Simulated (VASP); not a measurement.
# Zr2N (P4_2/mnm) in VASP: a series of runs

Zr2N is run at these levels: PBEsol; tasks: relaxation of cell and atoms, single point.

Everything below comes from runs of VASP 6.6.1. Logs are shortened: lines on timing, memory, paths and dates and some standing lists are left out, and cuts for length are marked.

## Step 1: The cell of the first run

Symmetry: P4_2/mnm, No. 136, tetragonal system. Conventional cell: a = 5.413 Å, b = 5.413 Å, c = 3.308 Å, α = 90.00°, β = 90.00°, γ = 90.00°. Zr (site symmetry m2m) has 3 N at 2.27 Å within 3.0 Å. N (site symmetry mmm) has 6 Zr at 2.27 Å within 3.0 Å.

## Step 2: Relaxation of cell and atoms, PBEsol

Input file INCAR:

```
PREC     = Accurate       # precision mode
ENCUT    = 600            # plane-wave cutoff, eV
EDIFF    = 1E-6           # SCF threshold, eV
ISMEAR   = 0              # smearing method
SIGMA    = 0.1            # smearing width, eV
LREAL    = False          # projectors in reciprocal space
LASPH    = True           # aspherical terms in the spheres
NELM     = 60             # most SCF steps
ALGO     = Normal         # electronic algorithm
ISIF     = 3              # what is computed and relaxed
LWAVE    = False          # write WAVECAR
LCHARG   = False          # write CHGCAR
GGA      = PS             # functional
IBRION   = 2              # ionic algorithm
NSW      = 80             # ionic steps
EDIFFG   = -0.01          # ionic threshold
```

Input file KPOINTS:

```
Automatic mesh
0
Gamma
  1 1 2
```

Input file POSCAR:

```
Zr2N
1.0
    5.4130027300      0.0000000000      0.0000000000
    0.0000000000      5.4130027300      0.0000000000
    0.0000000000      0.0000000000      3.3077891900
Zr N
4 2
Direct
    0.2961254600      0.2961254600      0.0000000000
    0.7038745400      0.7038745400      0.0000000000
    0.7961254600      0.2038745400      0.5000000000
    0.2038745400      0.7961254600      0.5000000000
    0.0000000000      0.0000000000      0.0000000000
    0.5000000000      0.5000000000      0.5000000000
```

Potentials or basis: VASP PAW PBE potentials, release 64 (Zr_sv, N).

The run is started by

```bash
cat potpaw_PBE.64/Zr_sv/POTCAR potpaw_PBE.64/N/POTCAR > POTCAR
mpirun -np 1 vasp_std > vasp.out
```

OUTCAR:

```text
PREC = Accurate
   ENCUT = 600
   EDIFF = 1E-6
   ISMEAR = 0
   LREAL = False
   LASPH = True
   NELM = 60
   ISIF = 3
   GGA = PS
   IBRION = 2
   NSW = 80
   EDIFFG = -0.01

 ion  position               nearest neighbor table
   1  0.296  0.296  0.000-   5 2.27   6 2.27   6 2.27   2 3.12   4 3.21   3 3.21   4 3.21   3 3.21
                             4 3.21   4 3.21   3 3.21   3 3.21   2 3.89   2 3.89
   2  0.704  0.704  0.000-   5 2.27   6 2.27   6 2.27   1 3.12   4 3.21   3 3.21   4 3.21   3 3.21
                             3 3.21   3 3.21   4 3.21   4 3.21   1 3.89   1 3.89
   3  0.796  0.204  0.500-   6 2.27   5 2.27   5 2.27   4 3.12   1 3.21   1 3.21   2 3.21   2 3.21
                             2 3.21   2 3.21   1 3.21   1 3.21   4 3.89   4 3.89
   4  0.204  0.796  0.500-   6 2.27   5 2.27   5 2.27   3 3.12   1 3.21   1 3.21   2 3.21   2 3.21
                             1 3.21   1 3.21   2 3.21   2 3.21   3 3.89   3 3.89
   5  0.000  0.000  0.000-   1 2.27   2 2.27   3 2.27   4 2.27   3 2.27   4 2.27
   6  0.500  0.500  0.500-   3 2.27   4 2.27   1 2.27   2 2.27   1 2.27   2 2.27

  LATTYP: Found a simple tetragonal cell.
 ALAT       =     5.4130027300
 C/A-ratio  =     0.6110821211

  Lattice vectors:

 A1 = (   5.4130027300,   0.0000000000,   0.0000000000)
 A2 = (   0.0000000000,   5.4130027300,   0.0000000000)
 A3 = (   0.0000000000,   0.0000000000,   3.3077891900)

Analysis of symmetry for initial positions (statically):
=====================================================================
 Subroutine PRICEL returns:
 Original cell was already a primitive cell.

 Routine SETGRP: Setting up the symmetry group for a
 simple tetragonal supercell.

 Subroutine GETGRP returns: Found 16 space group operations
 (whereof  8 operations were pure point group operations)
 out of a pool of 16 trial point group operations.

The static configuration has the point symmetry D_2h.
 The point group associated with its full space group is D_4h.

Analysis of symmetry for dynamics (positions and initial velocities):
=====================================================================
 Subroutine PRICEL returns:
 Original cell was already a primitive cell.

 Routine SETGRP: Setting up the symmetry group for a
 simple tetragonal supercell.

 Subroutine GETGRP returns: Found 16 space group operations
 (whereof  8 operations were pure point group operations)
 out of a pool of 16 trial point group operations.

The dynamic configuration has the point symmetry D_2h.
 The point group associated with its full space group is D_4h.

 Subroutine INISYM returns: Found 16 space group operations
 (whereof  8 operations are pure point group operations),
 and found     1 'primitive' translations

----------------------------------------------------------------------------------------

                                     Primitive cell

  volume of cell :      96.9202

  direct lattice vectors                    reciprocal lattice vectors
     5.413002730  0.000000000  0.000000000     0.184740347  0.000000000  0.000000000
     0.000000000  5.413002730  0.000000000     0.000000000  0.184740347  0.000000000
     0.000000000  0.000000000  3.307789190     0.000000000  0.000000000  0.302316727

  length of vectors
     5.413002730  5.413002730  3.307789190     0.184740347  0.184740347  0.302316727

  position of ions in fractional coordinates (direct lattice)
     0.296125460  0.296125460  0.000000000
     0.703874540  0.703874540  0.000000000
     0.796125460  0.203874540  0.500000000
     0.203874540  0.796125460  0.500000000
     0.000000000  0.000000000  0.000000000
     0.500000000  0.500000000  0.500000000

  ion indices of the primitive-cell ions
   primitive index   ion index
                 1           1
                 2           2
                 3           3
                 4           4
                 5           5
                 6           6

----------------------------------------------------------------------------------------

 KPOINTS: Automatic mesh

Automatic generation of k-mesh.
 Grid dimensions read from file:
 generate k-points for:    1    1    2

 Generating k-lattice:

  Cartesian coordinates                     Fractional coordinates (reciprocal lattice)
     0.184740347  0.000000000  0.000000000     1.000000000  0.000000000  0.000000000
     0.000000000  0.184740347  0.000000000     0.000000000  1.000000000  0.000000000
     0.000000000  0.000000000  0.151158363     0.000000000  0.000000000  0.500000000

  Length of vectors
     0.184740347  0.184740347  0.151158363

  Shift w.r.t. Gamma in fractional coordinates (k-lattice)
     0.000000000  0.000000000  0.000000000

 Subroutine IBZKPT returns following result:
 ===========================================

 Found      2 irreducible k-points:

 Following reciprocal coordinates:
            Coordinates               Weight
  0.000000  0.000000  0.000000      1.000000
  0.000000  0.000000  0.500000      1.000000
   k-points           NKPTS =      2   k-points in BZ     NKDIM =      2   number of bands    NBANDS=     34
   number of dos      NEDOS =    301   number of ions     NIONS =      6
   total plane-waves  NPLWV =  64512
   dimension x,y,z NGX =    48 NGY =   48 NGZ =   28
   dimension x,y,z NGXF=    96 NGYF=   96 NGZF=   56
   ions per type =               4   2
   NGX,Y,Z   is equivalent  to a cutoff of  14.74, 14.74, 14.07 a.u.
   NGXF,Y,Z  is equivalent  to a cutoff of  29.48, 29.48, 28.14 a.u.
 SYSTEM =  unknown system
   PREC   = accura    normal or accurate (medium, high low for compatibility)
   ISTART =      0    job   : 0-new  1-cont  2-samecut
   ICHARG =      2    charge: 1-file 2-atom 10-const
   ISPIN  =      1    spin polarized calculation?
   LNONCOLLINEAR =      F non collinear calculations
   LSORBIT =      F    spin-orbit coupling
   LASPH  =      T    aspherical Exc in radial PAW
   ENCUT  =  600.0 eV  44.10 Ry    6.64 a.u.  10.81 10.81  6.61*2*pi/ulx,y,z
   NELM   =     60;   NELMIN=  2; NELMDL= -5     # of ELM steps
   EDIFF  = 0.1E-05   stopping-criterion for ELM
   LREAL  =      F    real-space projection
   EDIFFG = -.1E-01   stopping-criterion for IOM
   NSW    =     80    number of steps for IOM
   IBRION =      2    ionic relax: 0-MD 1-quasi-New 2-CG
   NFREE  =      1    steps in history (QN), initial steepest desc. (CG)
   ISIF   =      3    stress and relaxation
   ISYM   =      2    0-nonsym 1-usesym 2-fastsym
   POTIM  = 0.5000    time-step for ionic-motion
   TEBEG  =    0.0;   TEEND  =   0.0 temperature during run
   PSTRESS=    0.0 pullay stress
   NELECT =      58.0000    total number of electrons
   NUPDOWN=      -1.0000    fix difference up-down
   EMIN   =  10.00;   EMAX   =-10.00  energy-range for DOS
   EFERMI =   0.00;   METHOD = LEGACY
   ISMEAR =     0;   SIGMA  =   0.10  broadening in eV -4-tet -1-fermi 0-gaus
   EFERMI_NEDOS =   21; number of points for ismear=-14 and -15
   IALGO  =     38    algorithm
   IMIX   =      4    mixing-type and parameters
     AMIX     =   0.40;   BMIX     =  1.00
     AMIX_MAG =   1.60;   BMIX_MAG =  1.00
  volume/ion in A,a.u.               =      16.15       109.01
  Fermi-wavevector in a.u.,A,eV,Ry     =   1.379577  2.607023 25.895066  1.903234
  Thomas-Fermi vector in A             =   2.504534
   LORBIT       =      0    0 simple, 1 ext, 2 COOP (PROOUT), +10 PAW based schemes
   GGA     = PS    functional components
   LHFCALC =     F    Hartree Fock is set to
   AEXX    =    0.0000 exact exchange contribution
   IVDW    =     0    specifies the selected vdW correction
   LEPSILON=     F    determine dielectric tensor
   LRPA    =     F    only Hartree local field effects (RPA)
 conjugate gradient relaxation of ions
 non-spin polarized calculation
 Gauss-broadening in eV      SIGMA  =   0.10
  energy-cutoff  :      600.00
  volume of cell :       96.92
 maximum number of plane-waves:      3265
 NGX is ok and might be reduce to    42

--------------------------------------- Ionic step        1  -------------------------------------------

 number of electron      58.0000001 magnetization

 Free energy of the ion-electron system (eV)
  ---------------------------------------------------
  ext. energy  EPLUGINS =         0.00000000
  ---------------------------------------------------
  free energy    TOTEN  =       -61.51734835 eV

  energy without entropy =      -61.49116451  energy(sigma->0) =      -61.50425643

------------------------ aborting loop because EDIFF is reached ----------------------------------------

  FORCE on cell =-STRESS in cart. coord.  units (eV):
  Direction    XX          YY          ZZ          XY          YZ          ZX
  --------------------------------------------------------------------------------------
  -------------------------------------------------------------------------------------
  Total        1.5512901      1.5512901     -6.2526780      0.0000000      0.0000000      0.0000000
  in kB       25.6442080     25.6442080   -103.3623393      0.0000000      0.0000000      0.0000000
  external PRESSURE =     -17.3579744 kB  Pullay stress =       0.0000000 kB
[... 67 lines left out ...]
--------------------------------------- Ionic step        3  -------------------------------------------

 number of electron      57.9999999 magnetization

 E-fermi :  10.4226     XC(G=0): -11.9733

 val. band max:       10.4216320623   @ k =   0.0000   0.0000   0.0000
 cond. band min:      10.4235782327   @ k =   0.0000   0.0000   0.0000
 fundamental gap:      0.0019461704
 Fermi energy:        10.4226051820

 k-point     1 :       0.0000    0.0000    0.0000
  band No.  band energies     occupation
      1     -38.6101      2.00000
      2     -38.4549      2.00000
      3     -38.4549      2.00000
      4     -38.4101      2.00000
      5     -17.6842      2.00000
      6     -16.9441      2.00000
[... 26 lines left out ...]
     33      11.8301      0.00000
     34      11.8301      0.00000

 k-point     2 :       0.0000    0.0000    0.5000
  band No.  band energies     occupation
      1     -38.4356      2.00000
      2     -38.4356      2.00000
      3     -38.3828      2.00000
      4     -38.3828      2.00000
      5     -17.2741      2.00000
      6     -17.2741      2.00000
[... 59 lines left out ...]
  FREE ENERGIE OF THE ION-ELECTRON SYSTEM (eV)
  ---------------------------------------------------
  free  energy   TOTEN  =       -61.8407013252 eV

  energy  without entropy=      -61.7842875609  energy(sigma->0) =      -61.81249444

[... ionic steps 4 to 11 ...]

--------------------------------------- Ionic step       12  -------------------------------------------

 number of electron      58.0000001 magnetization

------------------------ aborting loop because EDIFF is reached ----------------------------------------
[... 75 lines left out ...]
--------------------------------------- Ionic step       14  -------------------------------------------

 number of electron      58.0000001 magnetization

 Free energy of the ion-electron system (eV)
  ---------------------------------------------------
  ext. energy  EPLUGINS =         0.00000000
  ---------------------------------------------------
  free energy    TOTEN  =       -62.24447113 eV

  energy without entropy =      -62.24447109  energy(sigma->0) =      -62.24447111

 E-fermi :   9.8002     XC(G=0): -11.6791

 val. band max:        9.4249171409   @ k =   0.0000   0.0000   0.0000
 cond. band min:      10.1844279474   @ k =   0.0000   0.0000   0.0000
 fundamental gap:      0.7595108065
 Fermi energy:         9.8002493093

 k-point     1 :       0.0000    0.0000    0.0000
  band No.  band energies     occupation
      1     -39.3296      2.00000
      2     -39.1865      2.00000
      3     -39.1761      2.00000
      4     -39.1761      2.00000
      5     -18.3216      2.00000
      6     -17.6258      2.00000
[... 26 lines left out ...]
     33      11.0079      0.00000
     34      11.2381      0.00000

 k-point     2 :       0.0000    0.0000    0.5000
  band No.  band energies     occupation
      1     -39.1949      2.00000
      2     -39.1949      2.00000
      3     -39.1160      2.00000
      4     -39.1160      2.00000
      5     -17.9266      2.00000
      6     -17.9266      2.00000
[... 59 lines left out ...]
  FREE ENERGIE OF THE ION-ELECTRON SYSTEM (eV)
  ---------------------------------------------------
  free  energy   TOTEN  =       -62.2444711294 eV

  energy  without entropy=      -62.2444710860  energy(sigma->0) =      -62.24447111

 reached required accuracy - stopping structural energy minimisation
```

It took 1.7 min on 1 thread of AMD EPYC 9R45 (Zen 5), shared host; peak memory 0.21 GiB.

What came out:

```
Free energy                           : -62.2445 eV
Relaxed volume                        : 16.52 Å³/atom
Relaxed cell                          : a = 5.597 Å, b = 5.597 Å, c = 3.164 Å, α = 90.00°, β = 90.00°, γ = 90.00°
Space group after relaxing (to 0.1 Å) : P4_2/mnm (No. 136)
Energy gained by relaxing             : 121.2 meV/atom
Ionic steps                           : 14
Pressure after relaxing               : -0.1 GPa
Largest force after relaxing          : 0.007 eV/Å
Band gap on the k mesh                : zero (bands 29 and 30 overlap by 2.07 eV)
```

Forces in eV/Å, atoms in the order of the input:
```
Zr   0.005  0.005  0.000
Zr  -0.005 -0.005  0.000
Zr   0.005 -0.005  0.000
Zr  -0.005  0.005  0.000
N    0.000  0.000  0.000
N    0.000  0.000  0.000
```

Stress tensor (GPa, compression positive):
```
-0.09  0.00  0.00
 0.00 -0.09  0.00
 0.00  0.00  0.02
```

The path:
```
step  energy change (eV)  largest force (eV/Å)  pressure (GPa)  volume (Å³)
   1              0.0000                1.0966           -1.74        96.92
   2             -0.3175                0.6667            4.55        94.36
   3             -0.3234                0.8507            5.87        93.94
   4             -0.6416                0.9237           -1.16        98.84
   5             -0.6564                0.7262           -2.03        99.68
   6             -0.6462                0.3339           -3.51       101.36
   7             -0.6591                0.6152           -2.47       100.13
   8             -0.6188                1.3100            1.99        99.85
   9             -0.7021                0.1379           -0.75       100.02
  10             -0.7262                0.0162           -0.08        99.20
  11             -0.7271                0.0129            0.10        99.01
  12             -0.7271                0.0102            0.10        99.03
  13             -0.7271                0.0064           -0.12        99.15
  14             -0.7271                0.0073           -0.06        99.11
```

Final structure:
```yaml
crystal:
  lattice:
    - [5.59712, 0.00000, 0.00000]
    - [0.00000, 5.59712, 0.00000]
    - [0.00000, 0.00000, 3.16360]
  atoms:
    - { symbol: Zr, position: [0.31592, 0.31592, 0.00000] }
    - { symbol: Zr, position: [0.68408, 0.68408, 0.00000] }
    - { symbol: Zr, position: [0.81592, 0.18408, 0.50000] }
    - { symbol: Zr, position: [0.18408, 0.81592, 0.50000] }
    - { symbol: N, position: [0.00000, 0.00000, 0.00000] }
    - { symbol: N, position: [0.50000, 0.50000, 0.50000] }
```

Levels at points of the mesh, in eV from the Fermi level:
```tsv
k point	band 25	band 26	band 27	band 28	band 29	band 30	band 31	band 32	band 33	band 34
(0.00, 0.00, 0.00)	-4.07	-2.17	-0.73	-0.38	0.38	0.38	0.47	0.56	1.21	1.44
(0.00, 0.00, 0.50)	-1.73	-1.73	-1.68	-1.68	-1.68	-1.68	1.65	1.65	2.96	2.96
```

Caveat: the k points lie up to 1.12 Å⁻¹ apart in the final cell, too coarse for converged energies and pressures of a metal; the PAW data sets were made with another functional, which shifts forces and pressure a little.

(Continued in part 2 of 2.)

The gap in the log of VASP goes by the Fermi energy; the results here count the filled bands.